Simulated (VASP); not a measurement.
Write the native input for VASP 6.6.1 that does the following.

| Quantity | Value |
| --- | --- |
| Task | single point |
| Functional | PBE |
| Potentials or basis | VASP PAW PBE potentials, release 64 (Si, W_sv) |
| Cutoff | 520 eV |
| k mesh | 4 × 4 × 3 |
| Occupations | methfessel-paxton, width 0.1 eV |
| Spin | no spin polarisation |
| Dipole correction | no |
| Further INCAR settings | ALGO = Normal; EDIFF = 1e-06; NBANDS = 48 |

The structure of Si8W3 (a cell with a defect) lies in POSCAR:

```
Si8W3
1.0
    3.2292007300      3.2292007300      0.0000000000
   -3.2292007300      3.2292007300      0.0000000000
    0.0000000000      0.0000000000      7.8679106400
Si W
8 3
Direct
   -0.0015191066      0.0336865092      0.3411431729
    0.0028951437      0.4959790778      0.8331521925
    0.4983084467      0.0009537964      0.8298112801
    0.4693820938      0.5008539683      0.3409699376
   -0.0004131053     -0.0324981346      0.6577905160
   -0.0048487230      0.5046823150      0.1656616425
    0.4997860570     -0.0006464448      0.1691581235
    0.5286637911      0.4995782656      0.6579695979
   -0.0009390869      0.0002531586     -0.0005453799
   -0.5009580188      0.0002155332      0.4994803805
    0.4990337036      0.5001881689     -0.0005446173
```

These files were run (other wordings do the same):

INCAR

```
SYSTEM = Si8W3
ALGO = Normal ; EDIFF = 1E-6
ENCUT = 520 ; GGA = PE
ISIF = 2 ; ISMEAR = 1
LASPH = .TRUE. ; LCHARG = .TRUE.
LELF = .TRUE. ; LREAL = .FALSE.
LVHAR = .TRUE. ; LWAVE = .FALSE.
NBANDS = 48 ; NELM = 60
PREC = Accurate ; SIGMA = 0.1
```

KPOINTS

```
k-points
0
G
  4 4 3
  0 0 0
```

Potentials or basis: VASP PAW PBE potentials, release 64 (Si, W_sv).

The run is started by

```console
$ cat potpaw_PBE.64/Si/POTCAR potpaw_PBE.64/W_sv/POTCAR > POTCAR
$ mpirun -np 1 vasp_std > vasp.out
```

It gave:

```json
{"Pressure": "-3.1 GPa", "Largest force": "0.007 eV/Å", "Band gap on the k mesh": "zero (bands 37 and 38 overlap by 0.41 eV)"}
```

Caveat: spin-orbit coupling is left out, which moves the levels of the heavy elements.

Wall time 3 min on 1 thread of Intel(R) Xeon(R) Platinum 8488C (Sapphire Rapids) (shared host), peak memory 0.35 GiB.
